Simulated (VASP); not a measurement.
# NbC7 (Fm-3m) in VASP: further runs, part 2 of 2

VASP 6.6.1. The steps go on from the part before.

### 4 Single point, PBE

This run uses another cell than the first one, of 8.23 Å³/atom.

Input file INCAR:

```
ALGO = Normal ; EDIFF = 1E-6
ENCUT = 600 ; GGA = PE
GGA_COMPAT = F ; ISIF = 2
ISMEAR = 0 ; LASPH = T
LCHARG = T ; LELF = T
LREAL = F ; LVHAR = T
LWAVE = F ; NBANDS = 30
NELM = 120 ; PREC = Accurate
SIGMA = 0.2
```

Input file KPOINTS:

```
k-points
0
Gamma
  4 4 4
```

Input file POSCAR:

```
NbC7
1.0
    0.0000000000      3.2051673814      3.2051673814
    3.2051673814      0.0000000000      3.2051673814
    3.2051673814      3.2051673814      0.0000000000
Nb C
1 7
Direct
    0.5000000000      0.5000000000      0.5000000000
    0.0000000000      0.0000000000      0.0000000000
    0.0000000000      0.5000000000      0.0000000000
    0.5000000000      0.0000000000      0.0000000000
    0.0000000000      0.5000000000      0.5000000000
    0.5000000000      0.0000000000      0.5000000000
    0.0000000000      0.0000000000      0.5000000000
    0.5000000000      0.5000000000      0.0000000000
```

Potentials or basis: VASP PAW PBE potentials, release 64 (Nb_sv, C).

Run with:

```
$ cat potpaw_PBE.64/Nb_sv/POTCAR potpaw_PBE.64/C/POTCAR > POTCAR
$ mpirun -np 1 vasp_std > vasp.out
```

OUTCAR:

```text
EDIFF = 1E-6
   ENCUT = 600
   GGA = PE
   ISIF = 2
   ISMEAR = 0
   LASPH = T
   LREAL = F
   NELM = 120
   PREC = Accurate

 ion  position               nearest neighbor table
   1  0.500  0.500  0.500-   5 2.27   6 2.27   8 2.27   3 2.27   4 2.27   8 2.27   4 2.27   6 2.27
                             7 2.27   3 2.27   5 2.27   7 2.27
   2  0.000  0.000  0.000-
   3  0.000  0.500  0.000-   1 2.27   1 2.27
   4  0.500  0.000  0.000-   1 2.27   1 2.27
   5  0.000  0.500  0.500-   1 2.27   1 2.27
   6  0.500  0.000  0.500-   1 2.27   1 2.27
   7  0.000  0.000  0.500-   1 2.27   1 2.27
   8  0.500  0.500  0.000-   1 2.27   1 2.27

  LATTYP: Found a face centered cubic cell.
 ALAT       =     6.4103347628

  Lattice vectors:

 A1 = (   0.0000000000,   3.2051673814,   3.2051673814)
 A2 = (   3.2051673814,   0.0000000000,   3.2051673814)
 A3 = (   3.2051673814,   3.2051673814,   0.0000000000)

Analysis of symmetry for initial positions (statically):
=====================================================================
 Subroutine PRICEL returns:
 Original cell was already a primitive cell.

 Routine SETGRP: Setting up the symmetry group for a
 face centered cubic supercell.

 Subroutine GETGRP returns: Found 48 space group operations
 (whereof 48 operations were pure point group operations)
 out of a pool of 48 trial point group operations.

The static configuration has the point symmetry O_h .

Analysis of symmetry for dynamics (positions and initial velocities):
=====================================================================
 Subroutine PRICEL returns:
 Original cell was already a primitive cell.

 Routine SETGRP: Setting up the symmetry group for a
 face centered cubic supercell.

 Subroutine GETGRP returns: Found 48 space group operations
 (whereof 48 operations were pure point group operations)
 out of a pool of 48 trial point group operations.

The dynamic configuration has the point symmetry O_h .

 Subroutine INISYM returns: Found 48 space group operations
 (whereof 48 operations are pure point group operations),
 and found     1 'primitive' translations

----------------------------------------------------------------------------------------

                                     Primitive cell

  volume of cell :      65.8540

  direct lattice vectors                    reciprocal lattice vectors
     0.000000000  3.205167381  3.205167381    -0.155998093  0.155998093  0.155998093
     3.205167381  0.000000000  3.205167381     0.155998093 -0.155998093  0.155998093
     3.205167381  3.205167381  0.000000000     0.155998093  0.155998093 -0.155998093

  length of vectors
     4.532791180  4.532791180  4.532791180     0.270196623  0.270196623  0.270196623

  position of ions in fractional coordinates (direct lattice)
     0.500000000  0.500000000  0.500000000
     0.000000000  0.000000000  0.000000000
     0.000000000  0.500000000  0.000000000
     0.500000000  0.000000000  0.000000000
     0.000000000  0.500000000  0.500000000
     0.500000000  0.000000000  0.500000000
     0.000000000  0.000000000  0.500000000
     0.500000000  0.500000000  0.000000000
[... 40 lines left out ...]
  0.000000  0.000000  0.000000      1.000000
  0.250000  0.000000  0.000000      8.000000
  0.500000  0.000000  0.000000      4.000000
  0.250000  0.250000  0.000000      6.000000
  0.500000  0.250000  0.000000     24.000000
 -0.250000  0.250000  0.000000     12.000000
  0.500000  0.500000  0.000000      3.000000
 -0.250000  0.500000  0.250000      6.000000
   k-points           NKPTS =      8   k-points in BZ     NKDIM =      8   number of bands    NBANDS=     30
   number of dos      NEDOS =    301   number of ions     NIONS =      8
   total plane-waves  NPLWV =  46656
   dimension x,y,z NGX =    36 NGY =   36 NGZ =   36
   dimension x,y,z NGXF=    72 NGYF=   72 NGZF=   72
   ions per type =               1   7
   NGX,Y,Z   is equivalent  to a cutoff of  13.20, 13.20, 13.20 a.u.
   NGXF,Y,Z  is equivalent  to a cutoff of  26.41, 26.41, 26.41 a.u.
 SYSTEM =  unknown system
   PREC   = accura    normal or accurate (medium, high low for compatibility)
   ISTART =      0    job   : 0-new  1-cont  2-samecut
   ICHARG =      2    charge: 1-file 2-atom 10-const
   ISPIN  =      1    spin polarized calculation?
   LNONCOLLINEAR =      F non collinear calculations
   LSORBIT =      F    spin-orbit coupling
   LASPH  =      T    aspherical Exc in radial PAW
   ENCUT  =  600.0 eV  44.10 Ry    6.64 a.u.   9.05  9.05  9.05*2*pi/ulx,y,z
   NELM   =    120;   NELMIN=  2; NELMDL= -5     # of ELM steps
   EDIFF  = 0.1E-05   stopping-criterion for ELM
   LREAL  =      F    real-space projection
   EDIFFG = 0.1E-04   stopping-criterion for IOM
   NSW    =      0    number of steps for IOM
   IBRION =     -1    ionic relax: 0-MD 1-quasi-New 2-CG
   NFREE  =      0    steps in history (QN), initial steepest desc. (CG)
   ISIF   =      2    stress and relaxation
   ISYM   =      2    0-nonsym 1-usesym 2-fastsym
   POTIM  = 0.5000    time-step for ionic-motion
   TEBEG  =    0.0;   TEEND  =   0.0 temperature during run
   PSTRESS=    0.0 pullay stress
   NELECT =      41.0000    total number of electrons
   NUPDOWN=      -1.0000    fix difference up-down
   EMIN   =  10.00;   EMAX   =-10.00  energy-range for DOS
   EFERMI =   0.00;   METHOD = LEGACY
   ISMEAR =     0;   SIGMA  =   0.20  broadening in eV -4-tet -1-fermi 0-gaus
   EFERMI_NEDOS =   21; number of points for ismear=-14 and -15
   IALGO  =     38    algorithm
   IMIX   =      4    mixing-type and parameters
     AMIX     =   0.40;   BMIX     =  1.00
     AMIX_MAG =   1.60;   BMIX_MAG =  1.00
  volume/ion in A,a.u.               =       8.23        55.55
  Fermi-wavevector in a.u.,A,eV,Ry     =   1.397898  2.641644 26.587391  1.954118
  Thomas-Fermi vector in A             =   2.521109
   LORBIT       =      0    0 simple, 1 ext, 2 COOP (PROOUT), +10 PAW based schemes
   GGA     = PE    functional components
   LHFCALC =     F    Hartree Fock is set to
   AEXX    =    0.0000 exact exchange contribution
   IVDW    =     0    specifies the selected vdW correction
   LEPSILON=     F    determine dielectric tensor
   LRPA    =     F    only Hartree local field effects (RPA)
 non-spin polarized calculation
 Gauss-broadening in eV      SIGMA  =   0.20
  energy-cutoff  :      600.00
  volume of cell :       65.85
 maximum number of plane-waves:      2209
   NGX = 19   NGY = 19   NGZ = 19

 number of electron      40.9999999 magnetization

 Free energy of the ion-electron system (eV)
  ---------------------------------------------------
  ext. energy  EPLUGINS =         0.00000000
  ---------------------------------------------------
  free energy    TOTEN  =       -49.29556675 eV

  energy without entropy =      -49.20225510  energy(sigma->0) =      -49.24891093

 E-fermi :   9.0761     XC(G=0): -12.8370

 val. band max:        9.0500919604   @ k =   0.5000   0.2500   0.0000
 cond. band min:       9.0935644374   @ k =  -0.2500   0.5000   0.2500
 fundamental gap:      0.0434724770
 Fermi energy:         9.0760788291

 k-point     1 :       0.0000    0.0000    0.0000
  band No.  band energies     occupation
      1     -46.1484      2.00000
      2     -22.3607      2.00000
      3     -22.3607      2.00000
      4     -22.3607      2.00000
      5      -8.0388      2.00000
      6      -1.3276      2.00000
[... 253 lines left out ...]
     29      12.6805      0.00000
     30      13.7238      0.00000

------------------------ aborting loop because EDIFF is reached ----------------------------------------

  FORCE on cell =-STRESS in cart. coord.  units (eV):
  Direction    XX          YY          ZZ          XY          YZ          ZX
  --------------------------------------------------------------------------------------
  -------------------------------------------------------------------------------------
  Total       -0.3008727     -0.3008727     -0.3008727      0.0000000      0.0000000      0.0000000
  in kB       -7.3200021     -7.3200021     -7.3200021      0.0000000      0.0000000      0.0000000
  external PRESSURE =      -7.3200021 kB  Pullay stress =       0.0000000 kB

 VOLUME and BASIS-vectors are now :
 -----------------------------------------------------------------------------
  energy-cutoff  :      600.00
  volume of cell :       65.85
      direct lattice vectors                 reciprocal lattice vectors
     0.000000000  3.205167381  3.205167381    -0.155998093  0.155998093  0.155998093
     3.205167381  0.000000000  3.205167381     0.155998093 -0.155998093  0.155998093
     3.205167381  3.205167381  0.000000000     0.155998093  0.155998093 -0.155998093

 POSITION                                       TOTAL-FORCE (eV/Angst)
 -----------------------------------------------------------------------------------
      3.20517      3.20517      3.20517        -0.000000     -0.000000     -0.000000
      0.00000      0.00000      0.00000        -0.000000      0.000000      0.000000
      1.60258      0.00000      1.60258        -0.000000     -0.000000     -0.000000
      0.00000      1.60258      1.60258         0.000000      0.000000      0.000000
      3.20517      1.60258      1.60258         0.000000     -0.000000      0.000000
      1.60258      3.20517      1.60258         0.000000      0.000000      0.000000
      1.60258      1.60258      0.00000        -0.000000      0.000000      0.000000
      1.60258      1.60258      3.20517         0.000000      0.000000      0.000000
 -----------------------------------------------------------------------------------
    total drift:                                0.000000      0.000000     -0.000000

  FREE ENERGIE OF THE ION-ELECTRON SYSTEM (eV)
  ---------------------------------------------------
  free  energy   TOTEN  =       -49.2955667504 eV

  energy  without entropy=      -49.2022551034  energy(sigma->0) =      -49.24891093
```

Run time: 20 s. Hardware: 1 thread of Intel Xeon 8481C, shared host; peak memory 0.21 GiB.

Results:

```
Free energy            : -49.2956 eV
Pressure               : -0.7 GPa
Band gap on the k mesh : zero (an odd number of electrons rules out a gap without spin polarisation)
```

Caveat: the k points lie up to 0.42 Å⁻¹ apart, too coarse for converged energies and pressures of a metal; an odd number of electrons without spin polarisation forces a metal; a magnetic or distorted state may lie lower.

The gap in the log of VASP goes by the Fermi energy; the results here count the filled bands.